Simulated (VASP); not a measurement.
LiB2, 6 atoms in the cell. Symmetry: Imma, No. 74, orthorhombic system. Conventional cell: a = 3.094 Å, b = 5.377 Å, c = 5.342 Å, α = 90.00°, β = 90.00°, γ = 90.00°. Within 2.9 Å of Li (site symmetry mm2) lie 12 B at 2.21 to 2.32 Å and 4 Li at 2.66 to 2.74 Å. Within 2.4 Å of B (site symmetry m) lie 4 B at 1.78 to 2.17 Å and 6 Li at 2.21 to 2.32 Å. The cell was generated, and may not be a known phase.

```yaml
Program: VASP 6.6.1
Task: single point
Functional: PBE
Potentials_or_basis: VASP PAW PBE potentials, release 64 (Li_sv, B)
Cutoff: 520 eV
k_mesh: 6 × 6 × 6
Occupations: gaussian, width 0.1 eV
Spin: no spin polarisation
Dipole_correction: no
Further_INCAR_settings: ALGO = Normal; EDIFF = 1e-06; NBANDS = 18
```

Potentials or basis: VASP PAW PBE potentials, release 64 (Li_sv, B).

The run is started by

```bash
$ cat potpaw_PBE.64/Li_sv/POTCAR potpaw_PBE.64/B/POTCAR > POTCAR
$ mpirun -np 1 vasp_std > vasp.out
```

Hardware: 1 thread of Intel(R) Xeon(R) Processor (Emerald Rapids) (shared host).

How long does it take, and how much memory?

Run time: 36 s on 1 thread of Intel(R) Xeon(R) Processor (Emerald Rapids), with other jobs on the host, peak memory 0.17 GiB. Counts: scf iterations 12, k points 46.
